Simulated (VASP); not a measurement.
# Mg3CdS4 in VASP: notebook

The runs below take Mg3CdS4 through relaxation of cell and atoms, single point, with PBE.

Program: VASP 6.6.1. These are calculated values, not measurements. Logs are shortened: lines on timing, memory, paths and dates and some standing lists are left out, and cuts for length are marked.

**1. The cell of the first run**

The structure is tetragonal, space group P4/mmm (No. 123). Conventional cell: a = 3.913 Å, b = 3.913 Å, c = 11.067 Å, α = 90.00°, β = 90.00°, γ = 90.00°. Mg (site symmetry 4mm) has 6 S at 2.77 Å within 3.6 Å. Mg (site symmetry 4/mmm) has 6 S at 2.77 Å within 3.6 Å. Within 3.6 Å of Cd (site symmetry 4/mmm) lie 6 S at 2.77 Å. S (site symmetry 4/mmm) has 6 Mg at 2.77 Å within 3.6 Å. S (site symmetry 4mm) has 5 Mg at 2.77 Å and 1 Cd at 2.77 Å within 3.6 Å. S (site symmetry 4/mmm) has 4 Cd at 2.77 Å and 2 Mg at 2.77 Å within 3.6 Å.

**2. Relaxation of cell and atoms, PBE**

File INCAR:

```
SYSTEM = Mg3CdS4
ALGO = Normal ; EDIFF = 1E-6
EDIFFG = -0.04 ; ENCUT = 600
GGA = PE ; IBRION = 2
ISIF = 3 ; ISMEAR = 0
LASPH = .True. ; LCHARG = .False.
LREAL = .False. ; LWAVE = .False.
NELM = 100 ; NSW = 90
PREC = Accurate ; SIGMA = 0.1
```

File KPOINTS:

```
k-points
0
Gamma
  4 4 2
  0 0 0
```

File POSCAR:

```
Mg3CdS4
1.0
    3.9127152900      0.0000000000      0.0000000000
    0.0000000000      3.9127152900      0.0000000000
    0.0000000000      0.0000000000     11.0668300600
Mg Cd S
3 1 4
Direct
    0.0000000000      0.0000000000      0.7500000000
    0.5000000000      0.5000000000      0.0000000000
    0.0000000000      0.0000000000      0.2500000000
    0.5000000000      0.5000000000      0.5000000000
    0.0000000000      0.0000000000      0.0000000000
    0.5000000000      0.5000000000      0.2500000000
    0.0000000000      0.0000000000      0.5000000000
    0.5000000000      0.5000000000      0.7500000000
```

Potentials or basis: VASP PAW PBE potentials, release 64 (Mg, Cd, S).

Run with:

```sh
$ cat potpaw_PBE.64/Mg/POTCAR potpaw_PBE.64/Cd/POTCAR potpaw_PBE.64/S/POTCAR > POTCAR
$ mpirun -np 1 vasp_std > vasp.out
```

OUTCAR:

```text
SYSTEM = Mg3CdS4
   EDIFF = 1E-6
   EDIFFG = -0.04
   ENCUT = 600
   GGA = PE
   IBRION = 2
   ISIF = 3
   ISMEAR = 0
   LASPH = .True.
   LREAL = .False.
   NELM = 100
   NSW = 90
   PREC = Accurate

 ion  position               nearest neighbor table
   1  0.000  0.000  0.750-   8 2.77   8 2.77   8 2.77   8 2.77   5 2.77   7 2.77
   2  0.500  0.500  0.000-   5 2.77   5 2.77   5 2.77   5 2.77   8 2.77   6 2.77
   3  0.000  0.000  0.250-   6 2.77   6 2.77   6 2.77   6 2.77   7 2.77   5 2.77
   4  0.500  0.500  0.500-   7 2.77   7 2.77   7 2.77   7 2.77   8 2.77   6 2.77
   5  0.000  0.000  0.000-   2 2.77   2 2.77   2 2.77   2 2.77   3 2.77   1 2.77
   6  0.500  0.500  0.250-   3 2.77   3 2.77   3 2.77   3 2.77   4 2.77   2 2.77
   7  0.000  0.000  0.500-   4 2.77   4 2.77   4 2.77   4 2.77   1 2.77   3 2.77
   8  0.500  0.500  0.750-   1 2.77   1 2.77   1 2.77   1 2.77   4 2.77   2 2.77

  LATTYP: Found a simple tetragonal cell.
 ALAT       =     3.9127152900
 C/A-ratio  =     2.8284271253

  Lattice vectors:

 A1 = (   3.9127152900,   0.0000000000,   0.0000000000)
 A2 = (   0.0000000000,   3.9127152900,   0.0000000000)
 A3 = (   0.0000000000,   0.0000000000,  11.0668300600)

Analysis of symmetry for initial positions (statically):
=====================================================================
 Subroutine PRICEL returns:
 Original cell was already a primitive cell.

 Routine SETGRP: Setting up the symmetry group for a
 simple tetragonal supercell.

 Subroutine GETGRP returns: Found 16 space group operations
 (whereof 16 operations were pure point group operations)
 out of a pool of 16 trial point group operations.

The static configuration has the point symmetry D_4h.

Analysis of symmetry for dynamics (positions and initial velocities):
=====================================================================
 Subroutine PRICEL returns:
 Original cell was already a primitive cell.

 Routine SETGRP: Setting up the symmetry group for a
 simple tetragonal supercell.

 Subroutine GETGRP returns: Found 16 space group operations
 (whereof 16 operations were pure point group operations)
 out of a pool of 16 trial point group operations.

The dynamic configuration has the point symmetry D_4h.

 Subroutine INISYM returns: Found 16 space group operations
 (whereof 16 operations are pure point group operations),
 and found     1 'primitive' translations

----------------------------------------------------------------------------------------

                                     Primitive cell

  volume of cell :     169.4259

  direct lattice vectors                    reciprocal lattice vectors
     3.912715290  0.000000000  0.000000000     0.255576991  0.000000000  0.000000000
     0.000000000  3.912715290  0.000000000     0.000000000  0.255576991  0.000000000
     0.000000000  0.000000000 11.066830060     0.000000000  0.000000000  0.090360112

  length of vectors
     3.912715290  3.912715290 11.066830060     0.255576991  0.255576991  0.090360112

  position of ions in fractional coordinates (direct lattice)
     0.000000000  0.000000000  0.750000000
     0.500000000  0.500000000  0.000000000
     0.000000000  0.000000000  0.250000000
     0.500000000  0.500000000  0.500000000
     0.000000000  0.000000000  0.000000000
     0.500000000  0.500000000  0.250000000
     0.000000000  0.000000000  0.500000000
     0.500000000  0.500000000  0.750000000

  ion indices of the primitive-cell ions
   primitive index   ion index
                 1           1
                 2           2
                 3           3
                 4           4
                 5           5
                 6           6
                 7           7
                 8           8

----------------------------------------------------------------------------------------

 KPOINTS: k-points

Automatic generation of k-mesh.
 Grid dimensions read from file:
 generate k-points for:    4    4    2

 Generating k-lattice:

  Cartesian coordinates                     Fractional coordinates (reciprocal lattice)
     0.063894248  0.000000000  0.000000000     0.250000000  0.000000000  0.000000000
     0.000000000  0.063894248  0.000000000     0.000000000  0.250000000  0.000000000
     0.000000000  0.000000000  0.045180056     0.000000000  0.000000000  0.500000000

  Length of vectors
     0.063894248  0.063894248  0.045180056

  Shift w.r.t. Gamma in fractional coordinates (k-lattice)
     0.000000000  0.000000000  0.000000000

 Subroutine IBZKPT returns following result:
 ===========================================

 Found     12 irreducible k-points:

 Following reciprocal coordinates:
            Coordinates               Weight
  0.000000  0.000000  0.000000      1.000000
  0.250000  0.000000  0.000000      4.000000
  0.500000  0.000000  0.000000      2.000000
  0.250000  0.250000  0.000000      4.000000
  0.500000  0.250000  0.000000      4.000000
[... 50 lines left out ...]
   GGA     = PE    functional components
   LHFCALC =     F    Hartree Fock is set to
   AEXX    =    0.0000 exact exchange contribution
   IVDW    =     0    specifies the selected vdW correction
   LEPSILON=     F    determine dielectric tensor
   LRPA    =     F    only Hartree local field effects (RPA)
 conjugate gradient relaxation of ions
 non-spin polarized calculation
 Gauss-broadening in eV      SIGMA  =   0.10
  energy-cutoff  :      600.00
  volume of cell :      169.43
 maximum number of plane-waves:      5704
 NGX is ok and might be reduce to    32
   NGX = 15   NGY = 15   NGZ = 45

--------------------------------------- Ionic step        1  -------------------------------------------

 number of electron      42.0000005 magnetization

 Free energy of the ion-electron system (eV)
  ---------------------------------------------------
  ext. energy  EPLUGINS =         0.00000000
  ---------------------------------------------------
  free energy    TOTEN  =       -30.64998551 eV

  energy without entropy =      -30.64998551  energy(sigma->0) =      -30.64998551

------------------------ aborting loop because EDIFF is reached ----------------------------------------

  FORCE on cell =-STRESS in cart. coord.  units (eV):
  Direction    XX          YY          ZZ          XY          YZ          ZX
  --------------------------------------------------------------------------------------
  -------------------------------------------------------------------------------------
  Total       -7.2557207     -7.2557207     -7.5445116      0.0000000      0.0000000      0.0000000
  in kB      -68.6137894    -68.6137894    -71.3447425      0.0000000      0.0000000      0.0000000
  external PRESSURE =     -69.5241071 kB  Pullay stress =       0.0000000 kB

 VOLUME and BASIS-vectors are now :
 -----------------------------------------------------------------------------
  energy-cutoff  :      600.00
  volume of cell :      169.43
      direct lattice vectors                 reciprocal lattice vectors
     3.912715290  0.000000000  0.000000000     0.255576991  0.000000000  0.000000000
     0.000000000  3.912715290  0.000000000     0.000000000  0.255576991  0.000000000
     0.000000000  0.000000000 11.066830060     0.000000000  0.000000000  0.090360112
[... 253 lines left out ...]
 POSITION                                       TOTAL-FORCE (eV/Angst)
 -----------------------------------------------------------------------------------
      3.76885      3.76885      7.98300         0.000000      0.000000      0.031845
      1.88443      1.88443      0.00000         0.000000     -0.000000      0.000000
      0.00000      0.00000      2.60807        -0.000000     -0.000000     -0.031845
      1.88443      1.88443      5.29554         0.000000     -0.000000      0.000000
      0.00000      0.00000      0.00000         0.000000     -0.000000      0.000000
      1.88443      1.88443      2.57344         0.000000      0.000000      0.015155
      0.00000      0.00000      5.29554         0.000000     -0.000000      0.000000
      1.88443      1.88443      8.01764        -0.000000     -0.000000     -0.015155
 -----------------------------------------------------------------------------------
    total drift:                                0.000000     -0.000000      0.000000

  FREE ENERGIE OF THE ION-ELECTRON SYSTEM (eV)
  ---------------------------------------------------
  free  energy   TOTEN  =       -31.1580230810 eV

  energy  without entropy=      -31.1580230810  energy(sigma->0) =      -31.15802308

--------------------------------------- Ionic step        8  -------------------------------------------

 number of electron      42.0000003 magnetization

 Free energy of the ion-electron system (eV)
  ---------------------------------------------------
  ext. energy  EPLUGINS =         0.00000000
  ---------------------------------------------------
  free energy    TOTEN  =       -31.15838195 eV

  energy without entropy =      -31.15838195  energy(sigma->0) =      -31.15838195

 E-fermi :   4.1602     XC(G=0):  -9.8003

 val. band max:        3.7163704435   @ k =   0.5000   0.0000   0.0000
 cond. band min:       4.7688444869   @ k =   0.5000   0.5000   0.0000
 fundamental gap:      1.0524740434
 Fermi energy:         4.1602304945

 k-point     1 :       0.0000    0.0000    0.0000
  band No.  band energies     occupation
      1      -9.2718      2.00000
      2      -8.7096      2.00000
      3      -8.4929      2.00000
      4      -7.7820      2.00000
      5      -4.1813      2.00000
      6      -4.0077      2.00000
[... 18 lines left out ...]
     25       7.9538      0.00000
     26       7.9856      0.00000
[... 339 lines left out ...]
 POSITION                                       TOTAL-FORCE (eV/Angst)
 -----------------------------------------------------------------------------------
      0.00000      0.00000      7.98113        -0.000000     -0.000000     -0.024429
      1.87906      1.87906      0.00000         0.000000     -0.000000     -0.000000
      0.00000      0.00000      2.59369         0.000000      0.000000      0.024429
      1.87906      1.87906      5.28741         0.000000     -0.000000     -0.000000
      0.00000      3.75812      0.00000         0.000000     -0.000000     -0.000000
      1.87906      1.87906      2.56924        -0.000000     -0.000000     -0.011296
      0.00000      3.75812      5.28741         0.000000     -0.000000     -0.000000
      1.87906      1.87906      8.00559         0.000000      0.000000      0.011296
 -----------------------------------------------------------------------------------
    total drift:                                0.000000     -0.000000     -0.000000

  FREE ENERGIE OF THE ION-ELECTRON SYSTEM (eV)
  ---------------------------------------------------
  free  energy   TOTEN  =       -31.1583819474 eV

  energy  without entropy=      -31.1583819474  energy(sigma->0) =      -31.15838195

 reached required accuracy - stopping structural energy minimisation
```

Run time: 3.7 min. Hardware: 1 thread of AMD EPYC 7R13 (Zen 3), shared host; peak memory 0.31 GiB.

Results:

| Item | Value |
| --- | --- |
| Free energy | -31.1584 eV |
| Relaxed volume | 18.67 Å³/atom |
| Relaxed cell | a = 3.758 Å, b = 3.758 Å, c = 10.575 Å, α = 90.00°, β = 90.00°, γ = 90.00° |
| Space group after relaxing (to 0.05 Å) | P4/mmm (No. 123) |
| Energy gained by relaxing | 63.5 meV/atom |
| Ionic steps | 8 |
| Pressure after relaxing | 0.2 GPa |
| Largest force after relaxing | 0.024 eV/Å |
| Band gap on the k mesh | 1.05 eV, indirect (least direct gap 1.83 eV) |

Forces in eV/Å, atoms in the order of the input:
```
Mg   0.000  0.000 -0.024
Mg   0.000  0.000  0.000
Mg   0.000  0.000  0.024
Cd   0.000  0.000  0.000
S    0.000  0.000  0.000
S    0.000  0.000 -0.011
S    0.000  0.000  0.000
S    0.000  0.000  0.011
```

Stress tensor (GPa, compression positive):
```
0.22 0.00 0.00
0.00 0.22 0.00
0.00 0.00 0.30
```

Step by step:
| step | energy change (eV) | largest force (eV/Å) | pressure (GPa) | volume (Å³) |
| --- | --- | --- | --- | --- |
| 1 | 0.0000 | 0.3403 | -6.95 | 169.43 |
| 2 | -0.4746 | 0.4114 | 1.10 | 147.88 |
| 3 | -0.4804 | 0.4045 | 0.13 | 149.75 |
| 4 | -0.4940 | 0.2486 | 0.10 | 149.69 |
| 5 | -0.5033 | 0.1638 | 0.10 | 149.58 |
| 6 | -0.5063 | 0.1113 | -0.06 | 149.92 |
| 7 | -0.5080 | 0.0318 | -0.30 | 150.44 |
| 8 | -0.5084 | 0.0244 | 0.25 | 149.35 |

Final structure:
```
Mg Cd S
1.0
     3.75812    0.00000    0.00000
     0.00000    3.75812    0.00000
     0.00000    0.00000   10.57482
Mg Cd S
3 1 4
Direct
  0.00000 0.00000 0.75473
  0.50000 0.50000 0.00000
  0.00000 0.00000 0.24527
  0.50000 0.50000 0.50000
  0.00000 0.00000 0.00000
  0.50000 0.50000 0.24296
  0.00000 0.00000 0.50000
  0.50000 0.50000 0.75704
```

Levels at points of the mesh, in eV from the valence-band top:
```
           k point  band 18  band 19  band 20  band 21  band 22  band 23  band 24  band 25
(0.00, 0.00, 0.00)    -1.35    -0.58    -0.52    -0.52     1.31     2.56     4.16     4.24
(0.50, 0.00, 0.00)    -0.99    -0.99    -0.48     0.00     3.82     3.88     4.92     4.96
(0.50, 0.50, 0.00)    -2.17    -2.11    -2.06    -2.06     1.05     2.15     4.47     4.50
(0.00, 0.00, 0.50)    -0.99    -0.99    -0.66    -0.66     1.70     2.79     3.63     4.03
(0.50, 0.00, 0.50)    -1.07    -1.02    -0.99     0.00     4.38     4.62     4.72     4.81
(0.50, 0.50, 0.50)    -2.47    -2.47    -2.36    -2.36     1.70     3.13     3.14     3.36
```

A k mesh can miss the band edges. PBE gaps usually lie below the measured ones, often by a third to a half.

**3. Single point, PBE**

This run uses another cell than the first one, of 18.71 Å³/atom, 0.884 times its volume.

File INCAR:

```
SYSTEM = Mg3CdS4
PREC = Accurate ; ENCUT = 520
EDIFF = 1E-6 ; ISMEAR = 0
SIGMA = 0.02 ; LREAL = .False.
LASPH = .True. ; NELM = 60
ALGO = Normal ; ISIF = 2
LWAVE = .False. ; LCHARG = .False.
GGA = PE ; NBANDS = 31
```

File KPOINTS:

```
Automatic mesh
0
Gamma
  8 8 4
  0 0 0
```

File POSCAR:

```
Mg3CdS4
1.0
    3.7522800514      0.0000000000      0.0000000000
    0.0000000000      3.7522800514      0.0000000000
    0.0000000000      0.0000000000     10.6323815453
Mg Cd S
3 1 4
Direct
    0.0000000000      0.0000000000      0.7543919888
    0.5000000000      0.5000000000      0.0000000000
    0.0000000000      0.0000000000      0.2456080112
    0.5000000000      0.5000000000      0.5000000000
    0.0000000000      0.0000000000      0.0000000000
    0.5000000000      0.5000000000      0.2431612480
    0.0000000000      0.0000000000      0.5000000000
    0.5000000000      0.5000000000      0.7568387520
```

Potentials or basis: VASP PAW PBE potentials, release 64 (Mg, Cd, S).

Run with:

```sh
$ cat potpaw_PBE.64/Mg/POTCAR potpaw_PBE.64/Cd/POTCAR potpaw_PBE.64/S/POTCAR > POTCAR
$ mpirun -np 1 vasp_std > vasp.out
```

Wall time 1.9 min (1 thread of AMD EPYC 7R13 (Zen 3), shared host); peak memory 0.33 GiB.

The run converged. Its results:

```yaml
Free_energy: -31.2287 eV
Pressure: -0.1 GPa
Largest_force: 0.026 eV/Å
Band_gap_on_the_k_mesh: 1.04 eV, indirect (least direct gap 1.85 eV)
```

Forces in eV/Å, atoms in the order of the input:
```
Mg   0.000  0.000  0.005
Mg   0.000  0.000  0.000
Mg   0.000  0.000 -0.005
Cd   0.000  0.000  0.000
S    0.000  0.000  0.000
S    0.000  0.000 -0.026
S    0.000  0.000  0.000
S    0.000  0.000  0.026
```

Levels at points of the mesh, in eV from the valence-band top:
```
           k point  band 17  band 18  band 19  band 20  band 21  band 22  band 23  band 24  band 25  band 26
(0.00, 0.00, 0.00)    -1.33    -1.33    -0.56    -0.52    -0.52     1.32     2.56     4.13     4.22     4.30
(0.50, 0.00, 0.00)    -1.02    -0.98    -0.97    -0.50     0.00     3.82     3.88     4.94     4.99     6.13
(0.50, 0.50, 0.00)    -2.72    -2.13    -2.09    -2.09    -2.09     1.04     2.14     4.42     4.48     4.50
(0.00, 0.00, 0.50)    -1.51    -1.00    -1.00    -0.66    -0.66     1.70     2.80     3.62     4.01     4.36
(0.50, 0.00, 0.50)    -1.22    -1.05    -1.00    -0.97     0.00     4.38     4.61     4.74     4.83     5.57
(0.50, 0.50, 0.50)    -2.51    -2.46    -2.42    -2.38    -2.38     1.67     3.10     3.12     3.34     5.11
```

A k mesh can miss the band edges. A hybrid or GW would open this gap; PBE tends to underestimate it.

**4. Single point, PBE**

This run uses another cell than the first one, of 18.75 Å³/atom, 0.885 times its volume.

File INCAR:

```
SYSTEM = Mg3CdS4
PREC = Accurate
ENCUT = 520
EDIFF = 1E-6
ISMEAR = 0
SIGMA = 0.1
LREAL = .FALSE.
LASPH = .TRUE.
NELM = 60
ALGO = Normal
ISIF = 2
LWAVE = .FALSE.
LCHARG = .FALSE.
GGA = PE
NBANDS = 31
```

File KPOINTS:

```
regular mesh
0
G
  4 4 2
  0 0 0
```

File POSCAR:

```
Mg3CdS4
1.0
    3.7620011766      0.0001793608      0.0002905814
    0.0001774149      3.7619627235     -0.0001115858
    0.0005105336     -0.0003473910     10.5961470026
Mg Cd S
3 1 4
Direct
    0.0000230708      0.0000647495      0.7543056905
    0.4998603291      0.4999799236      0.0000043877
    0.0002120614     -0.0000685487      0.2457090812
    0.4999054916      0.5000128805      0.4999953151
   -0.0000644643     -0.0000013441     -0.0000104240
    0.5000768073      0.4999790565      0.2433920908
   -0.0000624667      0.0000041615      0.5000004768
    0.5000491708      0.5000291214      0.7566033818
```

Run with:

```sh
$ cat potpaw_PBE.64/Mg/POTCAR potpaw_PBE.64/Cd/POTCAR potpaw_PBE.64/S/POTCAR > POTCAR
$ mpirun -np 1 vasp_std > vasp.out
```

Wall time 2.5 min (1 thread of Intel Xeon 8259CL, shared host); peak memory 0.28 GiB.

It converged, with:

| Quantity | Value |
| --- | --- |
| Free energy | -31.1554 eV |
| Pressure | -0.1 GPa |
| Largest force | 0.039 eV/Å |
| Band gap on the k mesh | 1.05 eV, indirect (least direct gap 1.83 eV) |

Forces on the atoms (eV/Å):
```
Mg   0.000  0.000 -0.009
Mg   0.001  0.000 -0.001
Mg  -0.001  0.000  0.008
Cd   0.000  0.000  0.000
S    0.000  0.000  0.001
S    0.000  0.000 -0.039
S    0.000  0.000  0.000
S    0.000  0.000  0.039
```

Levels at points of the mesh, in eV from the valence-band top:
```csv
k point,band 19,band 20,band 21,band 22,band 23,band 24
"(0.00, 0.00, 0.00)",-0.57,-0.52,-0.51,1.31,2.54,4.13
"(0.50, 0.00, 0.00)",-0.98,-0.48,0.00,3.81,3.88,4.92
"(0.00, 0.50, 0.00)",-0.98,-0.48,0.00,3.81,3.88,4.92
"(0.50, 0.50, 0.00)",-2.10,-2.06,-2.06,1.05,2.14,4.44
"(0.00, 0.00, 0.50)",-0.98,-0.66,-0.66,1.70,2.78,3.61
"(0.50, 0.00, 0.50)",-1.01,-0.98,0.00,4.38,4.61,4.72
"(0.00, 0.50, 0.50)",-1.01,-0.98,0.00,4.38,4.61,4.72
"(0.50, 0.50, 0.50)",-2.44,-2.35,-2.35,1.70,3.11,3.13
```

A k mesh can miss the band edges. Expect the measured gap to be larger: semilocal functionals such as PBE lack the derivative discontinuity.

**5. Summary**

| task | cell | k mesh | cutoff (eV) | smearing | gap on the mesh (eV) | pressure (GPa) | largest force (eV/Å) |
| --- | --- | --- | --- | --- | --- | --- | --- |
| relaxation of cell and atoms | relaxed from a = 3.913, b = 3.913, c = 11.067 Å, 8 atoms | 4 × 4 × 2 | 600 | gaussian 0.1 eV | 1.05 | 0.2 | 0.02 |
| single point | a = 3.752, b = 3.752, c = 10.632 Å, 8 atoms | 8 × 8 × 4 | 520 | gaussian 0.02 eV | 1.04 | -0.1 | 0.03 |
| single point | a = 3.762, b = 3.762, c = 10.596 Å, 8 atoms | 4 × 4 × 2 | 520 | gaussian 0.1 eV | 1.05 | -0.1 | 0.04 |

Alike in all rows: level PBE; potentials or basis VASP PAW PBE potentials, release 64 (Mg, Cd, S); no spin polarisation.

Absolute energies hang on the potentials; compare differences alone.
